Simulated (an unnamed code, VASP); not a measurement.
One calculation of MgO, two programs

```
CELL_PARAMETERS angstrom
3.48638 0.00000 0.00000
-1.74319 3.01929 0.00000
0.00000 0.00000 4.17804
ATOMIC_POSITIONS crystal
Mg 0.69466 0.35383 0.75000
Mg 0.36133 0.68716 0.25000
O 0.66667 0.33333 0.25000
O 0.33333 0.66667 0.75000
```

Change from the starting cell: all Mg atoms moved +0.087 Å, as atom 1 along Cartesian [1 1 0].

Alike in both runs: task single point; functional LDA; k mesh 6 × 6 × 6; occupations gaussian, width 0.05 eV; no spin polarisation.

|  | VASP | unnamed code |
| --- | --- | --- |
| version | VASP 6.6.1 | unnamed code |
| potentials or method | VASP PAW LDA potentials, release 64 (Mg_sv, O) | scalar-relativistic, plane waves, PAW |
| plane-wave cutoff (eV) | 840 | 420 |
| valence electrons in the cell | 32 | 32 |

The unnamed code gave:

| Quantity | Value |
| --- | --- |
| gap on the k mesh at the Fermi level (eV) | 3.33 |
| least direct gap on the mesh (eV) | 3.33 |
| pressure (GPa) | -3.4 |
| traceless stress, the component that is largest in VASP (GPa) | -0.94 |
| rms of the force components (eV/Å) | 0.437 |

Task: Which values does VASP return?

Result: gap on the k mesh at the Fermi level (eV): 3.33; least direct gap on the mesh (eV): 3.33; pressure (GPa): -2.9; traceless stress, the component that is largest in VASP (GPa): -0.95; rms of the force components (eV/Å): 0.446.

LDA's correlation is that of Perdew and Zunger in VASP and of Perdew and Wang (1992) in the unnamed code. Atom by atom the forces differ by 0.009 eV/Å (rms over components).

How long it took:

- unnamed code: 7.2 s of wall time on 1 thread of an AMD EPYC (Zen 3), started by `dft run input.yaml --threads 1 --pin off --max-ram 2560MiB --backend cpu --events-out ev --progress --plain --runs-dir out`.

Each time is that of a single run on a shared host, so it is rough. A time includes anything else that the run computed. The unnamed code was a development build.
